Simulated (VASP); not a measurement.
# LiF (P4mm) in VASP: notebook

LiF is run at these levels: r2SCAN; tasks: single point.

Program: VASP 6.6.1. These are calculated values, not measurements. Logs are shortened: lines on timing, memory, paths and dates and some standing lists are left out, and cuts for length are marked.

**1. The cell of the first run**

The structure is tetragonal, space group P4mm (No. 99). The conventional cell has a = 2.560 Å, b = 2.560 Å, c = 2.560 Å, α = 90.00°, β = 90.00°, γ = 90.00°. Within 2.8 Å of Li (site symmetry 4mm) lie 8 F at 2.11 to 2.33 Å and 6 Li at 2.56 Å. Within 2.8 Å of F (site symmetry 4mm) lie 8 Li at 2.11 to 2.33 Å and 6 F at 2.56 Å.

**2. Single point, r2SCAN (all F atoms moved +0.188 Å, as atom 2 along Cartesian [0 0 1])**

POSCAR reads:

```
LiF
1.0
    2.5595330000      0.0000000000      0.0000000000
    0.0000000000      2.5595330000      0.0000000000
    0.0000000000      0.0000000000      2.5595330000
Li F
1 1
Direct
    0.0000000000      0.0000000000      0.0000000000
    0.5000000000      0.5000000000      0.5732555509
```

INCAR.step1 reads:

```
  PREC = Accurate
  ENCUT = 1490
  ISMEAR = 0
  SIGMA = 0.05
  LREAL = F
  LASPH = T
  NELM = 120
  NBANDS = 12
  GGA = PE
  ALGO = Normal
  EDIFF = 1E-5
  LWAVE = T
  LCHARG = F
  GGA_COMPAT = F
```

INCAR.step2 reads:

```
  PREC = Accurate
  ENCUT = 1490
  EDIFF = 1E-6
  ISMEAR = 0
  SIGMA = 0.05
  LREAL = F
  LASPH = T
  NELM = 120
  ALGO = Normal
  ISIF = 2
  LWAVE = F
  LCHARG = F
  METAGGA = R2SCAN
  LMIXTAU = T
  NBANDS = 12
  ISTART = 1
  GGA_COMPAT = F
```

KPOINTS reads:

```
regular mesh
0
Gamma
  10 10 10
```

Potentials or basis: VASP PAW PBE potentials, release 64 (Li_sv, F_h).

Run with:

```console
$ cat potpaw_PBE.64/Li_sv/POTCAR potpaw_PBE.64/F_h/POTCAR > POTCAR
$ cp INCAR.step1 INCAR
$ mpirun -np 1 vasp_std > vasp.out
$ cp INCAR.step2 INCAR
$ mpirun -np 1 vasp_std > vasp.out
```

OUTCAR:

```text
PREC = Accurate
   ENCUT = 1490
   EDIFF = 1E-6
   ISMEAR = 0
   LREAL = F
   LASPH = T
   NELM = 120
   ISIF = 2
   METAGGA = R2SCAN
   ISTART = 1

 ion  position               nearest neighbor table
   1  0.000  0.000  0.000-
   2  0.500  0.500  0.573-

  LATTYP: Found a simple cubic cell.
 ALAT       =     2.5595330000

  Lattice vectors:

 A1 = (   2.5595330000,   0.0000000000,   0.0000000000)
 A2 = (   0.0000000000,   2.5595330000,   0.0000000000)
 A3 = (   0.0000000000,   0.0000000000,   2.5595330000)

Analysis of symmetry for initial positions (statically):
=====================================================================
 Subroutine PRICEL returns:
 Original cell was already a primitive cell.

 Routine SETGRP: Setting up the symmetry group for a
 simple cubic supercell.

 Subroutine GETGRP returns: Found  8 space group operations
 (whereof  8 operations were pure point group operations)
 out of a pool of 48 trial point group operations.

The static configuration has the point symmetry C_4v.

Analysis of symmetry for dynamics (positions and initial velocities):
=====================================================================
 Subroutine PRICEL returns:
 Original cell was already a primitive cell.

 Routine SETGRP: Setting up the symmetry group for a
 simple cubic supercell.

 Subroutine GETGRP returns: Found  8 space group operations
 (whereof  8 operations were pure point group operations)
 out of a pool of 48 trial point group operations.

The dynamic configuration has the point symmetry C_4v.

 Subroutine INISYM returns: Found  8 space group operations
 (whereof  8 operations are pure point group operations),
 and found     1 'primitive' translations

----------------------------------------------------------------------------------------

                                     Primitive cell

  volume of cell :      16.7680

  direct lattice vectors                    reciprocal lattice vectors
     2.559533000  0.000000000  0.000000000     0.390696272  0.000000000  0.000000000
     0.000000000  2.559533000  0.000000000     0.000000000  0.390696272  0.000000000
     0.000000000  0.000000000  2.559533000     0.000000000  0.000000000  0.390696272

  length of vectors
     2.559533000  2.559533000  2.559533000     0.390696272  0.390696272  0.390696272

  position of ions in fractional coordinates (direct lattice)
     0.000000000  0.000000000  0.000000000
     0.500000000  0.500000000  0.573255551

  ion indices of the primitive-cell ions
   primitive index   ion index
                 1           1
                 2           2

----------------------------------------------------------------------------------------

 KPOINTS: regular mesh

Automatic generation of k-mesh.
 Grid dimensions read from file:
 generate k-points for:   10   10   10

 Generating k-lattice:

  Cartesian coordinates                     Fractional coordinates (reciprocal lattice)
     0.039069627  0.000000000  0.000000000     0.100000000  0.000000000  0.000000000
     0.000000000  0.039069627  0.000000000     0.000000000  0.100000000  0.000000000
     0.000000000  0.000000000  0.039069627     0.000000000  0.000000000  0.100000000

  Length of vectors
     0.039069627  0.039069627  0.039069627

  Shift w.r.t. Gamma in fractional coordinates (k-lattice)
     0.000000000  0.000000000  0.000000000

 Subroutine IBZKPT returns following result:
 ===========================================

 Found    126 irreducible k-points:

 Following reciprocal coordinates:
            Coordinates               Weight
  0.000000  0.000000  0.000000      1.000000
  0.100000  0.000000  0.000000      4.000000
  0.000000  0.000000  0.100000      2.000000
  0.200000  0.000000  0.000000      4.000000
  0.000000  0.000000  0.200000      2.000000
  0.300000  0.000000  0.000000      4.000000
[... 16 lines left out ...]
  0.500000  0.100000  0.000000      4.000000
  0.000000  0.500000  0.100000      4.000000
 [... further k-points ...]
   k-points           NKPTS =    126   k-points in BZ     NKDIM =    126   number of bands    NBANDS=     12
   number of dos      NEDOS =    301   number of ions     NIONS =      2
   total plane-waves  NPLWV =  32768
   dimension x,y,z NGX =    32 NGY =   32 NGZ =   32
   dimension x,y,z NGXF=    64 NGYF=   64 NGZF=   64
   ions per type =               1   1
   NGX,Y,Z   is equivalent  to a cutoff of  20.78, 20.78, 20.78 a.u.
   NGXF,Y,Z  is equivalent  to a cutoff of  41.57, 41.57, 41.57 a.u.
 SYSTEM =  unknown system
   PREC   = accura    normal or accurate (medium, high low for compatibility)
   ISTART =      1    job   : 0-new  1-cont  2-samecut
   ICHARG =      0    charge: 1-file 2-atom 10-const
   ISPIN  =      1    spin polarized calculation?
   LNONCOLLINEAR =      F non collinear calculations
   LSORBIT =      F    spin-orbit coupling
   LASPH  =      T    aspherical Exc in radial PAW
   ENCUT  = 1490.0 eV 109.51 Ry   10.46 a.u.   8.06  8.06  8.06*2*pi/ulx,y,z
   NELM   =    120;   NELMIN=  2; NELMDL=  0     # of ELM steps
   EDIFF  = 0.1E-05   stopping-criterion for ELM
   LREAL  =      F    real-space projection
[... 7 lines left out ...]
   TEBEG  =    0.0;   TEEND  =   0.0 temperature during run
   PSTRESS=    0.0 pullay stress
   NELECT =      10.0000    total number of electrons
   NUPDOWN=      -1.0000    fix difference up-down
   EMIN   =  10.00;   EMAX   =-10.00  energy-range for DOS
   EFERMI =   0.00;   METHOD = LEGACY
   ISMEAR =     0;   SIGMA  =   0.05  broadening in eV -4-tet -1-fermi 0-gaus
   EFERMI_NEDOS =   21; number of points for ismear=-14 and -15
   IALGO  =     38    algorithm
   IMIX   =      4    mixing-type and parameters
     AMIX     =   0.40;   BMIX     =  1.00
     AMIX_MAG =   1.60;   BMIX_MAG =  1.00
  volume/ion in A,a.u.               =       8.38        56.58
  Fermi-wavevector in a.u.,A,eV,Ry     =   1.377994  2.604032 25.835673  1.898868
  Thomas-Fermi vector in A             =   2.503097
   LORBIT       =      0    0 simple, 1 ext, 2 COOP (PROOUT), +10 PAW based schemes
   METAGGA = R2SCAN    functional components
   LHFCALC =     F    Hartree Fock is set to
   AEXX    =    0.0000 exact exchange contribution
   IVDW    =     0    specifies the selected vdW correction
   LEPSILON=     F    determine dielectric tensor
   LRPA    =     F    only Hartree local field effects (RPA)
 non-spin polarized calculation
 Gauss-broadening in eV      SIGMA  =   0.05
  energy-cutoff  :     1490.00
  volume of cell :       16.77
 maximum number of plane-waves:      2272
   NGX = 17   NGY = 17   NGZ = 17

 number of electron       9.9999999 magnetization

 Free energy of the ion-electron system (eV)
  ---------------------------------------------------
  ext. energy  EPLUGINS =         0.00000000
  ---------------------------------------------------
  free energy    TOTEN  =       -11.28053838 eV

  energy without entropy =      -11.28053838  energy(sigma->0) =      -11.28053838

 E-fermi :   0.3467     XC(G=0): -10.4516

 val. band max:       -0.0068169473   @ k =   0.5000   0.5000   0.0000
 cond. band min:       8.5784603379   @ k =   0.0000   0.0000   0.0000
 fundamental gap:      8.5852772852
 Fermi energy:         0.3467463963

 k-point     1 :       0.0000    0.0000    0.0000
  band No.  band energies     occupation
      1     -43.9669      2.00000
      2     -21.9492      2.00000
      3      -0.7198      2.00000
      4      -0.7198      2.00000
      5      -0.6644      2.00000
      6       8.5785      0.00000
      7      19.5451      0.00000
      8      19.9269      0.00000
      9      22.7494      0.00000
     10      22.7494      0.00000
     11      23.5154      0.00000
     12      39.6766      0.00000

 k-point     2 :       0.1000    0.0000    0.0000
  band No.  band energies     occupation
      1     -43.9627      2.00000
      2     -21.9095      2.00000
      3      -1.0636      2.00000
      4      -0.6832      2.00000
      5      -0.6279      2.00000
      6       8.8113      0.00000
      7      18.6803      0.00000
      8      19.8472      0.00000
      9      22.6887      0.00000
     10      23.1085      0.00000
     11      24.8752      0.00000
     12      38.1428      0.00000

 k-point     3 :       0.0000    0.0000    0.1000
  band No.  band energies     occupation
      1     -43.9628      2.00000
      2     -21.9085      2.00000
      3      -1.0148      2.00000
      4      -0.6840      2.00000
      5      -0.6840      2.00000
      6       8.8177      0.00000
      7      18.5563      0.00000
      8      20.1595      0.00000
      9      22.7024      0.00000
     10      22.7024      0.00000
     11      25.0932      0.00000
     12      38.1980      0.00000
[... 286 lines left out ...]
 k-point    23 :       0.5000    0.1000    0.0000
  band No.  band energies     occupation
      1     -43.9187      2.00000
      2     -21.4633      2.00000
      3      -3.6343      2.00000
      4      -0.6665      2.00000
      5      -0.2687      2.00000
      6      10.6495      0.00000
      7      15.0690      0.00000
      8      20.3570      0.00000
      9      22.6513      0.00000
     10      25.3831      0.00000
     11      27.8722      0.00000
     12      33.3616      0.00000

 k-point    24 :       0.0000    0.5000    0.1000
  band No.  band energies     occupation
      1     -43.9187      2.00000
      2     -21.4638      2.00000
      3      -3.6300      2.00000
      4      -0.6360      2.00000
      5      -0.2942      2.00000
      6      10.6428      0.00000
      7      14.9744      0.00000
      8      20.8538      0.00000
      9      22.1346      0.00000
     10      25.3590      0.00000
     11      28.0318      0.00000
     12      33.3839      0.00000

 [... further k-points ...]

------------------------ aborting loop because EDIFF is reached ----------------------------------------

  FORCE on cell =-STRESS in cart. coord.  units (eV):
  Direction    XX          YY          ZZ          XY          YZ          ZX
  --------------------------------------------------------------------------------------
  -------------------------------------------------------------------------------------
  Total       -0.4453365     -0.4453365     -0.3197535      0.0000000      0.0000000      0.0000000
  in kB      -42.5516767    -42.5516767    -30.5522834      0.0000000      0.0000000      0.0000000
  external PRESSURE =     -38.5518789 kB  Pullay stress =       0.0000000 kB

 VOLUME and BASIS-vectors are now :
 -----------------------------------------------------------------------------
  energy-cutoff  :     1490.00
  volume of cell :       16.77
      direct lattice vectors                 reciprocal lattice vectors
     2.559533000  0.000000000  0.000000000     0.390696272  0.000000000  0.000000000
     0.000000000  2.559533000  0.000000000     0.000000000  0.390696272  0.000000000
     0.000000000  0.000000000  2.559533000     0.000000000  0.000000000  0.390696272

 POSITION                                       TOTAL-FORCE (eV/Angst)
 -----------------------------------------------------------------------------------
      0.00000      0.00000      0.00000         0.000000     -0.000000     -0.088794
      1.27977      1.27977      1.46727         0.000000      0.000000      0.088794
 -----------------------------------------------------------------------------------
    total drift:                                0.000000     -0.000000     -0.013876

  FREE ENERGIE OF THE ION-ELECTRON SYSTEM (eV)
  ---------------------------------------------------
  free  energy   TOTEN  =       -11.2805383766 eV

  energy  without entropy=      -11.2805383766  energy(sigma->0) =      -11.28053838
```

It took 4 min on 1 thread of Intel Xeon Platinum 8259CL at 2.50GHz (Skylake/Cascade Lake), shared host; peak memory 0.25 GiB.

Results:

```yaml
Free_energy: -11.2805 eV
Pressure: -3.9 GPa
Largest_force: 0.089 eV/Å
Band_gap_on_the_k_mesh: 8.59 eV (least direct gap 9.24 eV)
```

Forces on the atoms (eV/Å):
```
Li   0.000  0.000 -0.089
F    0.000  0.000  0.089
```

Stress tensor (GPa, compression positive):
```
-4.26  0.00  0.00
 0.00 -4.26  0.00
 0.00  0.00 -3.06
```

Levels at points of the mesh, in eV from the valence-band top:
```csv
k point,band 3,band 4,band 5,band 6,band 7,band 8
"(0.00, 0.00, 0.00)",-0.71,-0.71,-0.66,8.59,19.55,19.93
"(0.50, 0.00, 0.00)",-3.66,-0.31,-0.29,10.25,15.13,21.92
"(0.00, 0.00, 0.50)",-3.66,-0.32,-0.32,10.12,15.51,22.07
"(0.50, 0.50, 0.00)",-3.29,-3.29,0.00,14.65,14.97,14.97
"(0.00, 0.50, 0.50)",-3.24,-3.23,-0.03,13.23,14.96,16.43
"(0.50, 0.50, 0.50)",-2.34,-2.34,-2.27,12.25,12.35,12.35
```

Caveat: the cell differs from its parent crystal (all F atoms moved +0.188 Å, as atom 2 along Cartesian [0 0 1]); the cell stands under tension; the PAW data sets were made with another functional, which shifts forces and pressure a little. A k mesh can miss the band edges.

**3. Single point, r2SCAN (all F atoms moved +0.225 Å, as atom 2 along Cartesian [0 0 1])**

Edit POSCAR of step 2 so:

```diff
@@ -9,2 +9,2 @@
     0.0000000000      0.0000000000      0.0000000000
-    0.5000000000      0.5000000000      0.5732555509
+    0.5000000000      0.5000000000      0.5879066611
```

INCAR.step1 reads:

```
SYSTEM = LiF
ALGO     = Normal         ! electronic algorithm
EDIFF    = 1E-5           ! SCF threshold, eV
ENCUT    = 1490           ! plane-wave cutoff, eV
GGA      = PE             ! functional
GGA_COMPAT= .False.      
ISMEAR   = 0              ! smearing method
LASPH    = .True.         ! aspherical terms in the spheres
LCHARG   = .False.        ! write CHGCAR
LREAL    = .False.        ! projectors in reciprocal space
LWAVE    = .True.         ! write WAVECAR
NBANDS   = 12             ! bands
NELM     = 120            ! most SCF steps
PREC     = Accurate       ! precision mode
SIGMA    = 0.05           ! smearing width, eV
```

INCAR.step2 reads:

```
SYSTEM = LiF
ALGO     = Normal         ! electronic algorithm
EDIFF    = 1E-6           ! SCF threshold, eV
ENCUT    = 1490           ! plane-wave cutoff, eV
GGA_COMPAT= .False.      
ISIF     = 2              ! what is computed and relaxed
ISMEAR   = 0              ! smearing method
ISTART   = 1            
LASPH    = .True.         ! aspherical terms in the spheres
LCHARG   = .False.        ! write CHGCAR
LMIXTAU  = .True.       
LREAL    = .False.        ! projectors in reciprocal space
LWAVE    = .False.        ! write WAVECAR
METAGGA  = R2SCAN         ! meta-GGA
NBANDS   = 12             ! bands
NELM     = 120            ! most SCF steps
PREC     = Accurate       ! precision mode
SIGMA    = 0.05           ! smearing width, eV
```

KPOINTS reads:

```
k-points
0
Gamma
  10 10 10
  0 0 0
```

Potentials or basis: VASP PAW PBE potentials, release 64 (Li_sv, F_h).

Run with:

```console
$ cat potpaw_PBE.64/Li_sv/POTCAR potpaw_PBE.64/F_h/POTCAR > POTCAR
$ cp INCAR.step1 INCAR
$ mpirun -np 1 vasp_std > vasp.out
$ cp INCAR.step2 INCAR
$ mpirun -np 1 vasp_std > vasp.out
```

Wall time 2.5 min (1 thread of Intel Xeon Platinum 8488C (Sapphire Rapids), shared host); peak memory 0.25 GiB.

Results (log left out):

- Free energy: -11.2839 eV
- Pressure: -3.4 GPa
- Largest force: 0.096 eV/Å
- Band gap on the k mesh: 8.57 eV (least direct gap 9.21 eV)

Forces on the atoms (eV/Å):
```
Li   0.000  0.000 -0.096
F    0.000  0.000  0.096
```

Stress tensor (GPa, compression positive):
```
-4.01  0.00  0.00
 0.00 -4.01  0.00
 0.00  0.00 -2.30
```

Levels at points of the mesh, in eV from the valence-band top:
| k point | band 2 | band 3 | band 4 | band 5 | band 6 | band 7 | band 8 | band 9 |
| --- | --- | --- | --- | --- | --- | --- | --- | --- |
| (0.00, 0.00, 0.00) | -21.95 | -0.73 | -0.73 | -0.65 | 8.57 | 19.44 | 19.93 | 22.79 |
| (0.50, 0.00, 0.00) | -21.51 | -3.66 | -0.33 | -0.29 | 10.29 | 15.05 | 21.92 | 22.71 |
| (0.00, 0.00, 0.50) | -21.49 | -3.67 | -0.34 | -0.34 | 10.11 | 15.59 | 22.13 | 22.13 |
| (0.50, 0.50, 0.00) | -20.99 | -3.31 | -3.31 | 0.00 | 14.67 | 15.02 | 15.02 | 20.74 |
| (0.00, 0.50, 0.50) | -21.00 | -3.24 | -3.22 | -0.04 | 12.96 | 15.00 | 16.79 | 20.47 |
| (0.50, 0.50, 0.50) | -20.57 | -2.37 | -2.37 | -2.27 | 12.27 | 12.42 | 12.42 | 25.42 |

Caveat: the cell differs from its parent crystal (all F atoms moved +0.225 Å, as atom 2 along Cartesian [0 0 1]); the cell stands under tension; the PAW data sets were made with another functional, which shifts forces and pressure a little. A k mesh can miss the band edges.
